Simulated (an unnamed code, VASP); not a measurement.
**One calculation of ZnO, two programs**

INCAR

```
SYSTEM = ZnO
PREC = Accurate
ENCUT = 520
EDIFF = 1E-6
ISMEAR = 0
SIGMA = 0.05
LREAL = .FALSE.
LASPH = .TRUE.
NELM = 60
ALGO = Normal
ISIF = 2
LWAVE = .FALSE.
LCHARG = .FALSE.
GGA = CA
NBANDS = 26
```

File KPOINTS:

```
regular mesh
0
G
  12 12 6
  0 0 0
```

Contents of POSCAR:

```
ZnO
1.0
    3.1064546507      0.0000000000      0.0000000000
   -1.5532273253      2.6902686432      0.0000000000
    0.0000000000      0.0000000000      5.4244911111
Zn O
2 2
Direct
    0.3333333333      0.6666666667      0.0018514197
    0.6666666667      0.3333333333      0.5018514197
    0.3333333333      0.6666666667      0.3350338920
    0.6666666667      0.3333333333      0.8350338920
```

Input for the unnamed code:

```yaml
crystal:
  lattice:
    - [3.1064546507, 0.0, 0.0]
    - [-1.5532273253, 2.6902686432, 0.0]
    - [0.0, 0.0, 5.4244911111]
  atoms:
    - { symbol: Zn, position: [0.3333333333, 0.6666666667, 0.0018514197] }
    - { symbol: Zn, position: [0.6666666667, 0.3333333333, 0.5018514197] }
    - { symbol: O, position: [0.3333333333, 0.6666666667, 0.335033892] }
    - { symbol: O, position: [0.6666666667, 0.3333333333, 0.835033892] }
basis:
  ecutwfc: 520.0
kpoints:
  mp_grid: { grid: [12, 12, 6] }
hamiltonian:
  xc: lda
  pseudopotentials: { kind: paw, paw: { folder: soft_1 } }
scf:
  occupations: { method: gaussian, width: 0.05 }
output:
  forces: true
  stress: true
  eigenvalues: true
```

Alike in both runs: task single point; functional LDA; k mesh 12 × 12 × 6; occupations gaussian, width 0.05 eV; no spin polarisation.

```csv
,VASP,unnamed code
version,VASP 6.6.1,unnamed code
potentials or method,"VASP PAW LDA potentials, release 64 (Zn, O), cutoff 520 eV","scalar-relativistic, plane waves, PAW"
valence electrons in the cell,36,36
```

VASP gave:

```
gap on the k mesh at the Fermi level (eV)                     : 0.85
least direct gap on the mesh (eV)                             : 0.85
pressure (GPa)                                                : 1.2
traceless stress, the component that is largest in VASP (GPa) : 7.22
rms of the force components (eV/Å)                            : 1.056
```

Task: Which values does the unnamed code return?

Result: gap on the k mesh at the Fermi level (eV): 0.84; least direct gap on the mesh (eV): 0.84; pressure (GPa): 0.0; traceless stress, the component that is largest in VASP (GPa): 6.27; rms of the force components (eV/Å): 1.008.

LDA's correlation is that of Perdew and Zunger in VASP and of Perdew and Wang (1992) in the unnamed code. Atom by atom the forces differ by 0.048 eV/Å (rms over components).

Cost of the runs:

|  | unnamed code | VASP |
| --- | --- | --- |
| wall time | 24 s | not given |
| run on | 1 thread | 1 core |
| processor | Arm Neoverse N1 | AMD EPYC 7R13 |
| launch command | `dft run input.yaml --threads 1 --pin off --max-ram 2048MiB --backend cpu --events-out ev --progress --plain --runs-dir out` | `mpirun -np 1 vasp_std > vasp.out` |

Each time is that of a single run on a host shared with other jobs, which can slow it. A run may also have computed things that aren't shown. The unnamed code was a development build.
